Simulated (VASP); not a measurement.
# LiNbO3 (R-3) in VASP: single point with PBE

Aim: the single point of LiNbO3 with PBE.

All numbers are computed with VASP 6.6.1; they aren't measurements. Logs are shortened: lines on timing, memory, paths and dates and some standing lists are left out, and cuts for length are marked.

## (1) The cell of the first run

Symmetry: R-3, No. 148, trigonal system. The conventional cell has a = 5.212 Å, b = 5.212 Å, c = 14.356 Å, α = 90.00°, β = 90.00°, γ = 120.00°. Li (site symmetry 3) has 6 O at 2.15 to 2.26 Å within 2.8 Å. Within 2.5 Å of Nb (site symmetry 3) lie 6 O at 1.89 to 2.14 Å. O (site symmetry 1) has 2 Nb at 1.89 to 2.14 Å and 2 Li at 2.15 to 2.26 Å within 2.5 Å.

## (2) Single point, PBE

INCAR

```
ALGO     = Normal         # electronic algorithm
EDIFF    = 1E-7           # SCF threshold, eV
ENCUT    = 520            # plane-wave cutoff, eV
GGA      = PE             # functional
ISIF     = 2              # what is computed and relaxed
ISMEAR   = -1             # smearing method
LASPH    = T              # aspherical terms in the spheres
LCHARG   = F              # write CHGCAR
LREAL    = F              # projectors in reciprocal space
LWAVE    = F              # write WAVECAR
NBANDS   = 45             # bands
NELM     = 80             # most SCF steps
PREC     = Accurate       # precision mode
SIGMA    = 0.02           # smearing width, eV
```

KPOINTS

```
k-points
0
Gamma
  7 7 7
```

POSCAR

```
LiNbO3
1.0
    2.6059990464      1.5045742509      4.7853300000
   -2.6059990464      1.5045742509      4.7853300000
    0.0000000000     -3.0091485019      4.7853300000
Li Nb O
2 2 6
Direct
    0.3564845615      0.3564845615      0.3564845615
    0.6435154385      0.6435154385      0.6435154385
    0.1439510895      0.1439510895      0.1439510895
    0.8560489105      0.8560489105      0.8560489105
    0.5618131452      0.9551681648      0.2162629037
    0.2162629037      0.5618131452      0.9551681648
    0.9551681648      0.2162629037      0.5618131452
    0.4381868548      0.0448318352      0.7837370963
    0.7837370963      0.4381868548      0.0448318352
    0.0448318352      0.7837370963      0.4381868548
```

Potentials or basis: VASP PAW PBE potentials, release 64 (Li_sv, Nb_sv, O).

Launch:

```
cat potpaw_PBE.64/Li_sv/POTCAR potpaw_PBE.64/Nb_sv/POTCAR potpaw_PBE.64/O/POTCAR > POTCAR
mpirun -np 1 vasp_std > vasp.out
```

OUTCAR:

```text
EDIFF = 1E-7
   ENCUT = 520
   GGA = PE
   ISIF = 2
   ISMEAR = -1
   LASPH = T
   LREAL = F
   NELM = 80
   PREC = Accurate

 ion  position               nearest neighbor table
   1  0.356  0.356  0.356-   9 2.15   8 2.15  10 2.15   7 2.26   6 2.26   5 2.26
   2  0.644  0.644  0.644-   6 2.15   5 2.15   7 2.15  10 2.26   9 2.26   8 2.26
   3  0.144  0.144  0.144-  10 1.89   8 1.89   9 1.89   6 2.14   7 2.14   5 2.14
   4  0.856  0.856  0.856-   7 1.89   5 1.89   6 1.89   9 2.14  10 2.14   8 2.14
   5  0.562  0.955  0.216-   4 1.89   3 2.14   2 2.15   1 2.26
   6  0.216  0.562  0.955-   4 1.89   3 2.14   2 2.15   1 2.26
   7  0.955  0.216  0.562-   4 1.89   3 2.14   2 2.15   1 2.26
   8  0.438  0.045  0.784-   3 1.89   4 2.14   1 2.15   2 2.26
   9  0.784  0.438  0.045-   3 1.89   4 2.14   1 2.15   2 2.26
  10  0.045  0.784  0.438-   3 1.89   4 2.14   1 2.15   2 2.26

  LATTYP: Found a trigonal (rhomboedric) cell.
 ALAT       =     5.6528185815
 COS(alpha) =     0.5749417937

  Lattice vectors:

 A1 = (   2.6059990464,   1.5045742509,   4.7853300000)
 A2 = (  -2.6059990464,   1.5045742509,   4.7853300000)
 A3 = (   0.0000000000,  -3.0091485019,   4.7853300000)

Analysis of symmetry for initial positions (statically):
=====================================================================
 Subroutine PRICEL returns:
 Original cell was already a primitive cell.

 Routine SETGRP: Setting up the symmetry group for a
 trigonal (rhombohedral) supercell.

 Subroutine GETGRP returns: Found  6 space group operations
 (whereof  6 operations were pure point group operations)
 out of a pool of 12 trial point group operations.

The static configuration has the point symmetry S_6 .

Analysis of symmetry for dynamics (positions and initial velocities):
=====================================================================
 Subroutine PRICEL returns:
 Original cell was already a primitive cell.

 Routine SETGRP: Setting up the symmetry group for a
 trigonal (rhombohedral) supercell.

 Subroutine GETGRP returns: Found  6 space group operations
 (whereof  6 operations were pure point group operations)
 out of a pool of 12 trial point group operations.

The dynamic configuration has the point symmetry S_6 .

 Subroutine INISYM returns: Found  6 space group operations
 (whereof  6 operations are pure point group operations),
[... 112 lines left out ...]
   EDIFF  = 0.1E-06   stopping-criterion for ELM
   LREAL  =      F    real-space projection
   EDIFFG = 0.1E-05   stopping-criterion for IOM
   NSW    =      0    number of steps for IOM
   IBRION =     -1    ionic relax: 0-MD 1-quasi-New 2-CG
   NFREE  =      0    steps in history (QN), initial steepest desc. (CG)
   ISIF   =      2    stress and relaxation
   ISYM   =      2    0-nonsym 1-usesym 2-fastsym
   POTIM  = 0.5000    time-step for ionic-motion
   TEBEG  =    0.0;   TEEND  =   0.0 temperature during run
   PSTRESS=    0.0 pullay stress
   NELECT =      68.0000    total number of electrons
   NUPDOWN=      -1.0000    fix difference up-down
   EMIN   =  10.00;   EMAX   =-10.00  energy-range for DOS
   EFERMI =   0.00;   METHOD = LEGACY
   ISMEAR =    -1;   SIGMA  =   0.02  broadening in eV -4-tet -1-fermi 0-gaus
   EFERMI_NEDOS =   21; number of points for ismear=-14 and -15
   IALGO  =     38    algorithm
   IMIX   =      4    mixing-type and parameters
     AMIX     =   0.40;   BMIX     =  1.00
     AMIX_MAG =   1.60;   BMIX_MAG =  1.00
  volume/ion in A,a.u.               =      11.26        75.97
  Fermi-wavevector in a.u.,A,eV,Ry     =   1.383866  2.615128 26.056325  1.915086
  Thomas-Fermi vector in A             =   2.508424
   LORBIT       =      0    0 simple, 1 ext, 2 COOP (PROOUT), +10 PAW based schemes
   GGA     = PE    functional components
   LHFCALC =     F    Hartree Fock is set to
   AEXX    =    0.0000 exact exchange contribution
   IVDW    =     0    specifies the selected vdW correction
   LEPSILON=     F    determine dielectric tensor
   LRPA    =     F    only Hartree local field effects (RPA)
 non-spin polarized calculation
  energy-cutoff  :      520.00
  volume of cell :      112.58
 maximum number of plane-waves:      3066
 NGX is ok and might be reduce to    42
   NGX = 21   NGY = 21   NGZ = 21

 number of electron      68.0000006 magnetization

 Free energy of the ion-electron system (eV)
  ---------------------------------------------------
  ext. energy  EPLUGINS =         0.00000000
  ---------------------------------------------------
  free energy    TOTEN  =       -79.82914215 eV

  energy without entropy =      -79.82914215  energy(sigma->0) =      -79.82914215

 E-fermi :   3.4053     XC(G=0): -10.4318

 val. band max:        2.8479592325   @ k =  -0.2857  -0.2857   0.1429
 cond. band min:       6.8239359613   @ k =  -0.2857  -0.2857   0.1429
 fundamental gap:      3.9759767288
 Fermi energy:         3.4052684586

 k-point     1 :       0.0000    0.0000    0.0000
  band No.  band energies     occupation
      1     -51.1764      2.00000
      2     -51.0946      2.00000
      3     -39.7064      2.00000
      4     -39.6967      2.00000
      5     -27.6357      2.00000
      6     -27.6357      2.00000
[... 1141 lines left out ...]
     44      11.4182      0.00000
     45      11.5197      0.00000

 [... further k-points ...]
[... 5 lines left out ...]
  --------------------------------------------------------------------------------------
  -------------------------------------------------------------------------------------
  Total        1.3521240      1.3521240      0.5944092      0.0000002     -0.0000000      0.0000000
  in kB       19.2431458     19.2431458      8.4595079      0.0000023     -0.0000000      0.0000000
  external PRESSURE =      15.6485998 kB  Pullay stress =       0.0000000 kB

 VOLUME and BASIS-vectors are now :
 -----------------------------------------------------------------------------
  energy-cutoff  :      520.00
  volume of cell :      112.58
      direct lattice vectors                 reciprocal lattice vectors
     2.605999046  1.504574251  4.785330000     0.191864997  0.110773308  0.069657335
    -2.605999046  1.504574251  4.785330000    -0.191864997  0.110773308  0.069657335
     0.000000000 -3.009148502  4.785330000     0.000000000 -0.221546616  0.069657335

 POSITION                                       TOTAL-FORCE (eV/Angst)
 -----------------------------------------------------------------------------------
      0.00000     -0.00000      5.11769         0.000000     -0.000000      0.004612
      0.00000     -0.00000      9.23830         0.000000      0.000000     -0.004612
      0.00000     -0.00000      2.06656         0.000000      0.000000     -0.004872
      0.00000     -0.00000     12.28943         0.000000     -0.000000      0.004872
     -1.02508      1.63164      8.29415         0.007418     -0.002971      0.002634
     -0.90050     -1.70357      8.29415        -0.001136      0.007910      0.002634
      1.92559      0.07193      8.29415        -0.006282     -0.004939      0.002634
      1.02508     -1.63164      6.06184        -0.007418      0.002971     -0.002634
      0.90050      1.70357      6.06184         0.001136     -0.007910     -0.002634
     -1.92559     -0.07193      6.06184         0.006282      0.004939     -0.002634
 -----------------------------------------------------------------------------------
    total drift:                                0.000000      0.000000     -0.000000

  FREE ENERGIE OF THE ION-ELECTRON SYSTEM (eV)
  ---------------------------------------------------
  free  energy   TOTEN  =       -79.8291421480 eV

  energy  without entropy=      -79.8291421480  energy(sigma->0) =      -79.82914215
```

OSZICAR:

```text
N       E                     dE             d eps       ncg     rms          rms(c)
DAV:   1     0.735699750567E+03    0.73570E+03   -0.36915E+04  5400   0.159E+03
DAV:   2    -0.274478524159E+02   -0.76315E+03   -0.73740E+03  6957   0.548E+02
DAV:   3    -0.913794650562E+02   -0.63932E+02   -0.63382E+02  7704   0.145E+02
DAV:   4    -0.971473071174E+02   -0.57678E+01   -0.57509E+01  9848   0.408E+01
DAV:   5    -0.974629240647E+02   -0.31562E+00   -0.31549E+00  8161   0.639E+00    0.272E+01
DAV:   6    -0.801249179915E+02    0.17338E+02   -0.79750E+01  7840   0.540E+01    0.101E+01
DAV:   7    -0.798090395753E+02    0.31588E+00   -0.95689E+00  8368   0.184E+01    0.576E+00
DAV:   8    -0.798279299571E+02   -0.18890E-01   -0.96912E-01  8931   0.675E+00    0.204E+00
DAV:   9    -0.798237744756E+02    0.41555E-02   -0.14259E-01  7414   0.266E+00    0.772E-01
DAV:  10    -0.798285678980E+02   -0.47934E-02   -0.28895E-02  6864   0.104E+00    0.125E-01
DAV:  11    -0.798290262432E+02   -0.45835E-03   -0.26608E-03  9406   0.301E-01    0.587E-02
DAV:  12    -0.798291293972E+02   -0.10315E-03   -0.14725E-04  7401   0.768E-02    0.200E-02
DAV:  13    -0.798291413086E+02   -0.11911E-04   -0.56890E-05  7640   0.678E-02    0.203E-02
DAV:  14    -0.798291416851E+02   -0.37651E-06   -0.81188E-06  7037   0.239E-02    0.290E-03
DAV:  15    -0.798291422122E+02   -0.52704E-06   -0.11128E-06  7595   0.592E-03    0.165E-03
DAV:  16    -0.798291421480E+02    0.64142E-07   -0.15827E-07  4694   0.374E-03
   1 F= -.79829142E+02 E0= -.79829142E+02  d E =-.406269E-13
```

Run time: 13 min. Hardware: 1 thread of Intel Xeon 8259CL, shared host; peak memory 0.41 GiB.

Results:

- Free energy: -79.8291 eV
- Largest force: 0.008 eV/Å
- Band gap on the k mesh: 3.98 eV

Forces on the atoms (eV/Å):
```
Li   0.000  0.000  0.005
Li   0.000  0.000 -0.005
Nb   0.000  0.000 -0.005
Nb   0.000  0.000  0.005
O    0.007 -0.003  0.003
O   -0.001  0.008  0.003
O   -0.006 -0.005  0.003
O   -0.007  0.003 -0.003
O    0.001 -0.008 -0.003
O    0.006  0.005 -0.003
```

Caveat: the cutoff is under 1.25 times the usual one of these potentials, so pressure, stress and relaxed cells hold a basis-set (Pulay) error; an odd mesh through Γ misses points on the zone boundary, where band edges can lie.
